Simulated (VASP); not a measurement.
# BP in VASP: single point with PBE+D3(BJ)

Aim: the single point of BP with PBE+D3(BJ).

Program: VASP 6.6.1. These are calculated values, not measurements. Logs are shortened: lines on timing, memory, paths and dates and some standing lists are left out, and cuts for length are marked.

## (1) The cell of the first run

The cell holds a slab with vacuum, 2 atoms: a = 3.206 Å, b = 3.206 Å, c = 17.500 Å, α = 90.00°, β = 90.00°, γ = 120.00°.

## (2) Single point, PBE+D3(BJ)

INCAR reads:

```
SYSTEM = BP
  PREC = Accurate
  ENCUT = 420
  EDIFF = 1E-6
  ISMEAR = 0
  SIGMA = 0.05
  LREAL = .False.
  LASPH = .True.
  NELM = 120
  ALGO = Normal
  ISIF = 2
  LWAVE = .False.
  LCHARG = .False.
  LDIPOL = .True.
  IDIPOL = 3
  DIPOL = 0.5 0.5 0.257
  GGA = PE
  IVDW = 12
  NBANDS = 11
  GGA_COMPAT = .False.
  NELMDL = -8
```

KPOINTS reads:

```
regular mesh
0
Gamma
  9 9 1
  0 0 0
```

POSCAR reads:

```
BP
1.0
    3.2063209334      0.0000000000      0.0000000000
   -1.6031604667      2.7767553810      0.0000000000
    0.0000000000      0.0000000000     17.5000000000
B P
1 1
Direct
    0.3333333333      0.6666666667      0.2571428571
    0.6666666667      0.3333333333      0.2571428571
```

Potentials or basis: VASP PAW PBE potentials, release 64 (B, P).

Command:

```console
> cat potpaw_PBE.64/B/POTCAR potpaw_PBE.64/P/POTCAR > POTCAR
> mpirun -np 1 vasp_std > vasp.out
```

OUTCAR:

```text
SYSTEM = BP
   PREC = Accurate
   ENCUT = 420
   EDIFF = 1E-6
   ISMEAR = 0
   LREAL = .False.
   LASPH = .True.
   NELM = 120
   ISIF = 2
   GGA = PE
   IVDW = 12
   NELMDL = -8
 IVDW          = 12

 ion  position               nearest neighbor table
   1  0.333  0.667  0.257-   2 1.85   2 1.85   2 1.85
   2  0.667  0.333  0.257-   1 1.85   1 1.85   1 1.85

  LATTYP: Found a hexagonal cell.
 ALAT       =     3.2063209334
 C/A-ratio  =     5.4579689194

  Lattice vectors:

 A1 = (   3.2063209334,   0.0000000000,   0.0000000000)
 A2 = (  -1.6031604667,   2.7767553810,   0.0000000000)
 A3 = (   0.0000000000,   0.0000000000,  17.5000000000)

Analysis of symmetry for initial positions (statically):
=====================================================================
 Subroutine PRICEL returns:
 Original cell was already a primitive cell.

 Routine SETGRP: Setting up the symmetry group for a
 hexagonal supercell.

 Subroutine GETGRP returns: Found 12 space group operations
 (whereof  6 operations were pure point group operations)
 out of a pool of 24 trial point group operations.

The static configuration has the point symmetry C_3v.
 The point group associated with its full space group is D_3h.

Analysis of symmetry for dynamics (positions and initial velocities):
=====================================================================
 Subroutine PRICEL returns:
 Original cell was already a primitive cell.

 Routine SETGRP: Setting up the symmetry group for a
 hexagonal supercell.

 Subroutine GETGRP returns: Found 12 space group operations
 (whereof  6 operations were pure point group operations)
 out of a pool of 24 trial point group operations.

The dynamic configuration has the point symmetry C_3v.
 The point group associated with its full space group is D_3h.

 Subroutine INISYM returns: Found 12 space group operations
 (whereof  6 operations are pure point group operations),
 and found     1 'primitive' translations

----------------------------------------------------------------------------------------

                                     Primitive cell

  volume of cell :     155.8055

  direct lattice vectors                    reciprocal lattice vectors
     3.206320933  0.000000000  0.000000000     0.311883938  0.180066276  0.000000000
    -1.603160467  2.776755381  0.000000000     0.000000000  0.360132551  0.000000000
     0.000000000  0.000000000 17.500000000     0.000000000  0.000000000  0.057142857

  length of vectors
     3.206320933  3.206320933 17.500000000     0.360132551  0.360132551  0.057142857

  position of ions in fractional coordinates (direct lattice)
     0.333333333  0.666666667  0.257142857
     0.666666667  0.333333333  0.257142857

  ion indices of the primitive-cell ions
   primitive index   ion index
                 1           1
                 2           2

----------------------------------------------------------------------------------------

 KPOINTS: regular mesh

Automatic generation of k-mesh.
 Grid dimensions read from file:
 generate k-points for:    9    9    1

 Generating k-lattice:

  Cartesian coordinates                     Fractional coordinates (reciprocal lattice)
     0.034653771  0.020007364  0.000000000     0.111111111  0.000000000  0.000000000
     0.000000000  0.040014728  0.000000000     0.000000000  0.111111111  0.000000000
     0.000000000  0.000000000  0.057142857     0.000000000  0.000000000  1.000000000

  Length of vectors
     0.040014728  0.040014728  0.057142857

  Shift w.r.t. Gamma in fractional coordinates (k-lattice)
     0.000000000  0.000000000  0.000000000

 Subroutine IBZKPT returns following result:
 ===========================================

 Found     12 irreducible k-points:

 Following reciprocal coordinates:
            Coordinates               Weight
  0.000000  0.000000  0.000000      1.000000
  0.111111  0.000000  0.000000      6.000000
  0.222222  0.000000  0.000000      6.000000
  0.333333  0.000000  0.000000      6.000000
  0.444444  0.000000  0.000000      6.000000
  0.111111  0.111111  0.000000      6.000000
  0.222222  0.111111  0.000000     12.000000
  0.333333  0.111111  0.000000     12.000000
  0.444444  0.111111  0.000000      6.000000
  0.222222  0.222222  0.000000      6.000000
  0.333333  0.222222  0.000000     12.000000
  0.333333  0.333333  0.000000      2.000000
   k-points           NKPTS =     12   k-points in BZ     NKDIM =     12   number of bands    NBANDS=     11
   number of dos      NEDOS =    301   number of ions     NIONS =      2
   total plane-waves  NPLWV =  69120
   dimension x,y,z NGX =    24 NGY =   24 NGZ =  120
   dimension x,y,z NGXF=    48 NGYF=   48 NGZF=  240
   ions per type =               1   1
   NGX,Y,Z   is equivalent  to a cutoff of  12.44, 12.44, 11.40 a.u.
   NGXF,Y,Z  is equivalent  to a cutoff of  24.89, 24.89, 22.80 a.u.
 SYSTEM =  BP
   PREC   = accura    normal or accurate (medium, high low for compatibility)
   ISTART =      0    job   : 0-new  1-cont  2-samecut
   ICHARG =      2    charge: 1-file 2-atom 10-const
   ISPIN  =      1    spin polarized calculation?
   LNONCOLLINEAR =      F non collinear calculations
   LSORBIT =      F    spin-orbit coupling
   LASPH  =      T    aspherical Exc in radial PAW
   ENCUT  =  420.0 eV  30.87 Ry    5.56 a.u.   5.36  5.36 29.24*2*pi/ulx,y,z
   NELM   =    120;   NELMIN=  2; NELMDL= -8     # of ELM steps
   EDIFF  = 0.1E-05   stopping-criterion for ELM
   LREAL  =      F    real-space projection
   EDIFFG = 0.1E-04   stopping-criterion for IOM
   NSW    =      0    number of steps for IOM
   IBRION =     -1    ionic relax: 0-MD 1-quasi-New 2-CG
   NFREE  =      0    steps in history (QN), initial steepest desc. (CG)
   ISIF   =      2    stress and relaxation
   ISYM   =      2    0-nonsym 1-usesym 2-fastsym
   POTIM  = 0.5000    time-step for ionic-motion
   TEBEG  =    0.0;   TEEND  =   0.0 temperature during run
   PSTRESS=    0.0 pullay stress
   NELECT =       8.0000    total number of electrons
   NUPDOWN=      -1.0000    fix difference up-down
   EMIN   =  10.00;   EMAX   =-10.00  energy-range for DOS
   EFERMI =   0.00;   METHOD = LEGACY
   ISMEAR =     0;   SIGMA  =   0.05  broadening in eV -4-tet -1-fermi 0-gaus
   EFERMI_NEDOS =   21; number of points for ismear=-14 and -15
   IALGO  =     38    algorithm
   IMIX   =      4    mixing-type and parameters
     AMIX     =   0.40;   BMIX     =  1.00
     AMIX_MAG =   1.60;   BMIX_MAG =  1.00
  volume/ion in A,a.u.               =      77.90       525.71
  Fermi-wavevector in a.u.,A,eV,Ry     =   0.608477  1.149854  5.037474  0.370244
  Thomas-Fermi vector in A             =   1.663320
   LORBIT       =      0    0 simple, 1 ext, 2 COOP (PROOUT), +10 PAW based schemes
   GGA     = PE    functional components
   LHFCALC =     F    Hartree Fock is set to
   AEXX    =    0.0000 exact exchange contribution
   IVDW    =    12    specifies the selected vdW correction
   LEPSILON=     F    determine dielectric tensor
   LRPA    =     F    only Hartree local field effects (RPA)
 non-spin polarized calculation
 Gauss-broadening in eV      SIGMA  =   0.05
  energy-cutoff  :      420.00
  volume of cell :      155.81
 maximum number of plane-waves:      3119
 NGX is ok and might be reduce to    24
   NGX = 11   NGY = 11   NGZ = 59

 dipolmoment           0.000000      0.000000      0.000140 electrons x Angstroem

 number of electron       8.0000001 magnetization

 dipolmoment           0.000000      0.000000     -0.000003 electrons x Angstroem

 Free energy of the ion-electron system (eV)
  ---------------------------------------------------
  ext. energy  EPLUGINS =         0.00000000
  ---------------------------------------------------
  free energy    TOTEN  =       -12.16990147 eV

  energy without entropy =      -12.16990147  energy(sigma->0) =      -12.16990147

 E-fermi :  -3.0512     XC(G=0):  -2.4447

 val. band max:       -3.2783013399   @ k =   0.3333   0.3333   0.0000
 cond. band min:      -2.3800059817   @ k =   0.3333   0.3333   0.0000
 fundamental gap:      0.8982953581
 Fermi energy:        -3.0512051441

 k-point     1 :       0.0000    0.0000    0.0000
  band No.  band energies     occupation
      1     -16.9829      2.00000
      2      -7.4397      2.00000
      3      -4.9198      2.00000
      4      -4.9198      2.00000
      5       0.4793      0.00000
      6       1.4066      0.00000
      7       1.4066      0.00000
      8       1.6600      0.00000
      9       2.0153      0.00000
     10       2.4622      0.00000
     11       3.5066      0.00000

 k-point     2 :       0.1111    0.0000    0.0000
  band No.  band energies     occupation
      1     -16.7947      2.00000
      2      -7.2356      2.00000
      3      -5.8259      2.00000
      4      -5.2656      2.00000
      5       0.6790      0.00000
      6       1.1148      0.00000
      7       1.8947      0.00000
      8       2.1558      0.00000
      9       2.2840      0.00000
     10       3.2833      0.00000
     11       3.7345      0.00000

 k-point     3 :       0.2222    0.0000    0.0000
  band No.  band energies     occupation
      1     -16.2401      2.00000
      2      -7.7239      2.00000
      3      -6.6327      2.00000
      4      -5.9503      2.00000
      5       0.4322      0.00000
      6       1.4481      0.00000
      7       2.3793      0.00000
      8       2.6451      0.00000
      9       3.0065      0.00000
     10       4.0325      0.00000
     11       4.4466      0.00000

 k-point     4 :       0.3333    0.0000    0.0000
  band No.  band energies     occupation
      1     -15.3652      2.00000
      2      -9.7302      2.00000
      3      -6.5457      2.00000
      4      -5.6752      2.00000
      5      -0.0830      0.00000
      6       0.2676      0.00000
      7       2.5669      0.00000
      8       3.7714      0.00000
      9       4.1977      0.00000
     10       5.5851      0.00000
     11       5.7195      0.00000

 k-point     5 :       0.4444    0.0000    0.0000
  band No.  band energies     occupation
      1     -14.3931      2.00000
      2     -11.3162      2.00000
      3      -6.8720      2.00000
      4      -4.5858      2.00000
      5      -1.4712      0.00000
      6      -0.3715      0.00000
      7       4.0506      0.00000
      8       5.3504      0.00000
      9       5.7674      0.00000
     10       6.1417      0.00000
     11       6.8657      0.00000

 k-point     6 :       0.1111    0.1111    0.0000
  band No.  band energies     occupation
      1     -16.4230      2.00000
      2      -7.0315      2.00000
      3      -6.8317      2.00000
      4      -5.9985      2.00000
      5       1.0387      0.00000
      6       1.3836      0.00000
      7       2.3600      0.00000
      8       2.5259      0.00000
      9       2.7856      0.00000
     10       3.0551      0.00000
     11       4.2092      0.00000

 k-point     7 :       0.2222    0.1111    0.0000
  band No.  band energies     occupation
      1     -15.7033      2.00000
      2      -8.7841      2.00000
      3      -6.8826      2.00000
      4      -6.0458      2.00000
      5       1.0345      0.00000
      6       1.1431      0.00000
      7       2.1333      0.00000
      8       3.2857      0.00000
      9       3.7013      0.00000
     10       4.0266      0.00000
     11       5.0844      0.00000

 k-point     8 :       0.3333    0.1111    0.0000
  band No.  band energies     occupation
      1     -14.7325      2.00000
      2     -10.5554      2.00000
      3      -7.4397      2.00000
      4      -4.9674      2.00000
      5      -0.7496      0.00000
      6       0.7159      0.00000
      7       3.4397      0.00000
      8       4.5545      0.00000
      9       5.1285      0.00000
     10       5.7191      0.00000
     11       5.9102      0.00000

 k-point     9 :       0.4444    0.1111    0.0000
  band No.  band energies     occupation
      1     -14.0652      2.00000
      2     -11.5128      2.00000
      3      -7.6270      2.00000
      4      -4.1831      2.00000
      5      -1.8275      0.00000
      6       0.5876      0.00000
      7       4.6866      0.00000
      8       5.0859      0.00000
      9       5.6723      0.00000
     10       6.6014      0.00000
     11       6.9730      0.00000

 k-point    10 :       0.2222    0.2222    0.0000
  band No.  band energies     occupation
      1     -14.8653      2.00000
      2      -9.9133      2.00000
      3      -8.1619      2.00000
      4      -5.1133      2.00000
      5      -0.3108      0.00000
      6       2.4053      0.00000
      7       3.2490      0.00000
      8       4.0888      0.00000
      9       4.1162      0.00000
     10       4.9406      0.00000
     11       5.1235      0.00000

 k-point    11 :       0.3333    0.2222    0.0000
  band No.  band energies     occupation
      1     -13.9596      2.00000
      2     -11.0528      2.00000
      3      -8.8343      2.00000
      4      -4.0204      2.00000
      5      -1.6976      0.00000
      6       2.7050      0.00000
      7       3.7374      0.00000
      8       4.5574      0.00000
      9       5.7133      0.00000
     10       6.3173      0.00000
     11       6.6115      0.00000

 k-point    12 :       0.3333    0.3333    0.0000
  band No.  band energies     occupation
      1     -13.5333      2.00000
      2     -11.1888      2.00000
      3      -9.5539      2.00000
      4      -3.2783      2.00000
      5      -2.3800      0.00000
      6       3.1180      0.00000
      7       4.0445      0.00000
      8       5.2330      0.00000
      9       6.3665      0.00000
     10       7.3693      0.00000
     11       7.4631      0.00000

------------------------ aborting loop because EDIFF is reached ----------------------------------------

 vacuum level on the upper side and lower side of the slab       (xc-potential included)        -0.160        -0.163

 Edisp (eV)   -0.25740

 E8    (eV) :    -0.1011

  FORCE on cell =-STRESS in cart. coord.  units (eV):
  Direction    XX          YY          ZZ          XY          YZ          ZX
  --------------------------------------------------------------------------------------
  -------------------------------------------------------------------------------------
  Total      -0.05751    -0.05751    -0.00557     0.00000     0.00000     0.00000
  in kB      -0.59137    -0.59137    -0.05728     0.00000     0.00000     0.00000
  external pressure =       -0.41 kB  Pullay stress =        0.00 kB

 VOLUME and BASIS-vectors are now :
 -----------------------------------------------------------------------------
  energy-cutoff  :      420.00
  volume of cell :      155.81
      direct lattice vectors                 reciprocal lattice vectors
     3.206320933  0.000000000  0.000000000     0.311883938  0.180066276  0.000000000
    -1.603160467  2.776755381  0.000000000     0.000000000  0.360132551  0.000000000
     0.000000000  0.000000000 17.500000000     0.000000000  0.000000000  0.057142857

 POSITION                                       TOTAL-FORCE (eV/Angst)
 -----------------------------------------------------------------------------------
     -0.00000      1.85117      4.50000         0.000000     -0.000000      0.000000
      1.60316      0.92559      4.50000        -0.000000      0.000000     -0.000000
 -----------------------------------------------------------------------------------
    total drift:                               -0.000000      0.000000     -0.000020

  FREE ENERGIE OF THE ION-ELECTRON SYSTEM (eV)
  ---------------------------------------------------
  free  energy   TOTEN  =       -12.4273026802 eV

  energy  without entropy=      -12.4273026802  energy(sigma->0) =      -12.42730268

 vacuum level on the upper side and lower side of the slab         1.760         1.758
```

It took 26 s on 1 thread of Intel Xeon Platinum 8488C (Sapphire Rapids), shared host; peak memory 0.24 GiB.

What came out:

```yaml
Free_energy: -12.4273 eV
Band_gap_on_the_k_mesh: 0.90 eV, direct
Dispersion_energy_per_atom: -0.129 eV
```

Levels at points of the mesh, in eV from the valence-band top:
```csv
k point,band 1,band 2,band 3,band 4,band 5,band 6,band 7,band 8,band 9
"(0.00, 0.00, 0.00)",-13.70,-4.16,-1.64,-1.64,3.76,4.68,4.68,4.94,5.29
```
